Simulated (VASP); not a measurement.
Crystal: BeSn2S3.

```
Be Sn S
1.0
     3.71037    0.00000    0.00000
     0.00000    3.71037    0.00000
     0.00000    0.00000   11.74893
Be Sn S
1 2 3
Direct
  0.00000 0.00000 0.00000
  0.00000 0.00000 0.33344
  0.00000 0.00000 0.66656
  0.50000 0.50000 0.17872
  0.50000 0.50000 0.50000
  0.50000 0.50000 0.82128
```

The cell was generated, and may not be a known phase.

```yaml
Program: VASP 6.6.1
Task: relaxation of cell and atoms
Functional: PBE
Potentials_or_basis: VASP PAW PBE potentials, release 64 (Be, Sn_d, S)
Cutoff: 600 eV
k_mesh: 3 × 3 × 1
Occupations: gaussian, width 0.15 eV
Spin: no spin polarisation
```

At the start: pressure -7.9 GPa; volume 26.96 Å³/atom.

Task: How do energy, volume and symmetry change on relaxing?

Result: Over 12 steps the energy falls by 293.4 meV/atom and the volume is 20.23 Å³/atom (-24.9 %); space group P4/mmm (No. 123, to 0.1 Å) before and after.

Step by step:
| step | energy change (eV) | largest force (eV/Å) | pressure (GPa) | volume (Å³) |
| --- | --- | --- | --- | --- |
| 1 | 0.0000 | 0.2918 | -7.86 | 161.75 |
| 2 | -1.0153 | 1.0129 | -1.99 | 132.71 |
| 3 | -1.0533 | 1.2098 | -0.07 | 127.60 |
| 4 | -1.2869 | 1.3568 | 0.14 | 124.51 |
| 5 | -1.5237 | 0.9124 | 2.80 | 118.25 |
| 6 | -1.6633 | 0.4023 | 1.03 | 120.95 |
| 7 | -1.7005 | 0.2963 | -0.38 | 123.43 |
| 8 | -1.7007 | 0.2945 | -0.27 | 123.24 |
| 9 | -1.7224 | 0.2023 | -0.20 | 122.71 |
| 10 | -1.7562 | 0.1425 | 0.13 | 121.02 |
| 11 | -1.7570 | 0.0509 | -0.19 | 121.72 |
| 12 | -1.7605 | 0.0792 | -0.07 | 121.40 |

Final structure:
```xyz
6
Lattice="3.4268 0.0000 0.0000 0.0000 3.4268 0.0000 0.0000 0.0000 10.3384" Properties=species:S:1:pos:R:3 pbc="T T T"
Be    0.0000    0.0000    0.0000
Sn    0.0000    0.0000    3.3237
Sn    0.0000    0.0000    7.0147
S     1.7134    1.7134    1.5193
S     1.7134    1.7134    5.1692
S     1.7134    1.7134    8.8191
```

Caveat: the k points lie up to 0.61 Å⁻¹ apart in the final cell; the volume moved by over 15 % at a fixed basis, so the end points are rough; the relaxation stopped at a loose force limit of 0.08 eV/Å, so its end isn't a converged minimum.

The PBE cell relaxation behind this (6 atoms in its input) took 4.4 min on one MPI rank of Intel Xeon 8481C. Launch command: `mpirun -np 1 vasp_std > vasp.out`. The host was shared with other jobs, which can slow a run.
